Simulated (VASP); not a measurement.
# CuSi16 (a cell with a defect): single point with PBE

System: CuSi16 (a cell with a defect).

```
Si Cu
1.0
     0.00000    5.43000    5.43000
     5.43000    0.00000    5.43000
     5.43000    5.43000    0.00000
Si Cu
16 1
Direct
  0.00774 0.01594 0.96106
  0.12063 0.11444 0.12050
  0.99835 0.00158 0.49158
  0.13949 0.13615 0.58902
  0.98610 0.50595 0.00231
  0.12065 0.64535 0.12057
  0.99834 0.50936 0.49161
  0.11347 0.62833 0.63080
  0.50464 0.98069 0.00396
  0.63928 0.11955 0.12202
  0.51180 0.99779 0.49352
  0.62692 0.11659 0.63287
  0.50468 0.51172 0.00397
  0.61766 0.60991 0.16340
  0.48579 0.48977 0.53546
  0.62689 0.62450 0.63292
  0.31271 0.31309 0.06217
```

| Quantity | Value |
| --- | --- |
| Program | VASP 6.6.1 |
| Task | single point |
| Functional | PBE |
| Potentials or basis | VASP PAW PBE potentials, release 64 (Si, Cu) |
| Cutoff | 520 eV |
| k mesh | 2 × 2 × 2 |
| Occupations | gaussian, width 0.02 eV |
| Spin | no spin polarisation |

```json
{"Largest force": "0.021 eV/Å"}
```

Forces on the atoms (eV/Å):
```
Si   0.008  0.003  0.000
Si  -0.011 -0.001 -0.015
Si  -0.001 -0.002 -0.003
Si   0.002  0.002  0.002
Si   0.015 -0.012  0.008
Si  -0.003 -0.002 -0.003
Si   0.005  0.001  0.001
Si  -0.003  0.003 -0.002
Si  -0.017  0.002 -0.009
Si   0.008  0.010  0.012
Si  -0.002  0.002 -0.002
Si  -0.002 -0.002 -0.003
Si  -0.003  0.003 -0.001
Si  -0.002 -0.001  0.007
Si   0.004 -0.002  0.005
Si  -0.002 -0.004  0.002
Cu   0.003 -0.001  0.001
```

Levels at points of the mesh, in eV from the Fermi level:
| k point | band 33 | band 34 | band 35 | band 36 | band 37 | band 38 | band 39 | band 40 | band 41 | band 42 |
| --- | --- | --- | --- | --- | --- | --- | --- | --- | --- | --- |
| (0.00, 0.00, 0.00) | -1.16 | -1.10 | -0.50 | -0.09 | -0.08 | 0.08 | 0.13 | 0.56 | 0.60 | 0.77 |
| (0.50, 0.00, 0.00) | -1.98 | -1.08 | -0.96 | -0.90 | -0.67 | 0.70 | 1.05 | 1.12 | 1.32 | 1.43 |
| (0.00, 0.50, 0.00) | -1.98 | -1.07 | -0.99 | -0.91 | -0.73 | 0.69 | 1.04 | 1.10 | 1.29 | 1.41 |
| (0.00, 0.00, 0.50) | -2.16 | -0.91 | -0.90 | -0.58 | -0.42 | 0.59 | 1.00 | 1.47 | 1.48 | 1.58 |
| (0.50, 0.50, 0.50) | -1.98 | -1.07 | -0.99 | -0.91 | -0.73 | 0.69 | 1.04 | 1.10 | 1.29 | 1.41 |
| (0.50, 0.50, 0.00) | -1.78 | -1.66 | -1.46 | -1.44 | -1.16 | 0.74 | 0.83 | 1.90 | 2.08 | 2.23 |
| (0.00, 0.50, 0.50) | -1.78 | -1.66 | -1.46 | -1.44 | -1.16 | 0.74 | 0.83 | 1.90 | 2.08 | 2.23 |
| (0.50, 0.00, 0.50) | -1.83 | -1.66 | -1.47 | -1.46 | -1.11 | 0.74 | 0.82 | 1.89 | 2.10 | 2.23 |

Wall time 5.9 min on 1 thread of Intel(R) Xeon(R) Platinum 8259CL CPU @ 2.50GHz (Skylake/Cascade Lake) (shared host), peak memory 0.5 GiB.

Caveat: the k points lie up to 0.50 Å⁻¹ apart; the cell carries a net charge on a neutralising background, which shifts energy and pressure; the cell is charged against a uniform background, so pressure and absolute levels hang on convention.
